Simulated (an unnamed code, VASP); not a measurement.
Two plane-wave programs on Rh

POSCAR

```
Rh
1.0
    0.0000000000      1.9471667102      1.9471667102
    1.9471667102      0.0000000000      1.9471667102
    1.9471667102      1.9471667102      0.0000000000
Rh
1
Direct
    0.0000000000      0.0000000000      0.0000000000
```

File INCAR.step1:

```
SYSTEM = Rh
ALGO = Normal ; EDIFF = 1E-5
ENCUT = 520 ; GGA = PE
ISIF = 2 ; ISMEAR = 1
ISPIN = 2 ; LASPH = .True.
LCHARG = .False. ; LMAXMIX = 4
LORBIT = 11 ; LREAL = .False.
LWAVE = .True. ; MAGMOM = 0
NBANDS = 18 ; NELM = 150
PREC = Accurate ; SIGMA = 0.15
```

INCAR.step2

```
SYSTEM = Rh
AEXX = 0.25 ; ALGO = Normal
EDIFF = 1E-6 ; ENCUT = 520
GGA = PE ; ISIF = 2
ISMEAR = 1 ; ISPIN = 2
ISTART = 1 ; LASPH = .True.
LCHARG = .False. ; LHFCALC = .True.
LMAXMIX = 4 ; LORBIT = 11
LREAL = .False. ; LWAVE = .False.
MAGMOM = 0 ; NBANDS = 18
NELM = 150 ; PREC = Accurate
PRECFOCK = Normal ; SIGMA = 0.15
```

Contents of KPOINTS:

```
k-points
0
Gamma
  7 7 7
  0 0 0
```

input.yaml

```yaml
crystal:
  lattice:
    - [0.0, 1.9471667102, 1.9471667102]
    - [1.9471667102, 0.0, 1.9471667102]
    - [1.9471667102, 1.9471667102, 0.0]
  atoms:
    - { symbol: Rh, position: [0.0, 0.0, 0.0] }
hamiltonian:
  xc: pbe0
  pseudopotentials: { kind: paw }
magnetization:
  spin_polarized: true
kpoints:
  mp_grid: { grid: [7, 7, 7] }
scf:
  occupations: { method: methfessel_paxton, width: 0.15 }
output:
  forces: true
  stress: true
  eigenvalues: true
```

Alike in both runs: task single point; functional PBE0; k mesh 7 × 7 × 7; occupations methfessel-paxton of order 1, width 0.15 eV; collinear spin.

|  | VASP | unnamed code |
| --- | --- | --- |
| version | VASP 6.6.1 | unnamed code |
| potentials or method | VASP PAW PBE potentials, release 64 (Rh_pv) | unnamed-code PAW |
| plane-wave cutoff (eV) | 520 | 420 |
| valence electrons in the cell | 15 | 17 |

```tsv
	VASP	unnamed code	unnamed code less VASP
gap on the k mesh at the Fermi level (eV)	none	none	-
pressure (GPa)	-21.8	-22.1	-0.33
```

A gap of «none» marks a metal or a gap that the smearing closes. The functional is the same, so the differences come from potentials, cutoffs and numerics. VASP's potentials hold 15 valence electrons a cell and the unnamed code's 17, so a difference there can come from the potentials and not from the codes.

The k mesh is coarse, so the values compare programs but aren't converged. Noted on the unnamed code's run: the magnetic or orbital state may not be the lowest.

Cost of the runs:

|  | VASP | unnamed code |
| --- | --- | --- |
| wall time | not given | 20 s |
| run on | 1 core | 1 thread |
| processor | Intel Xeon Platinum 8488C (Sapphire Rapids) | Arm Neoverse V1 |
| launch command | `mpirun -np 1 vasp_std > vasp.out` | `dft run input.yaml --threads 1 --pin off --max-ram 2560MiB --backend cpu --events-out ev --progress --plain --runs-dir out` |

Each time is that of a single run on a host shared with other jobs, which can slow it. A run may also have computed things that aren't shown. The unnamed code was a development build.
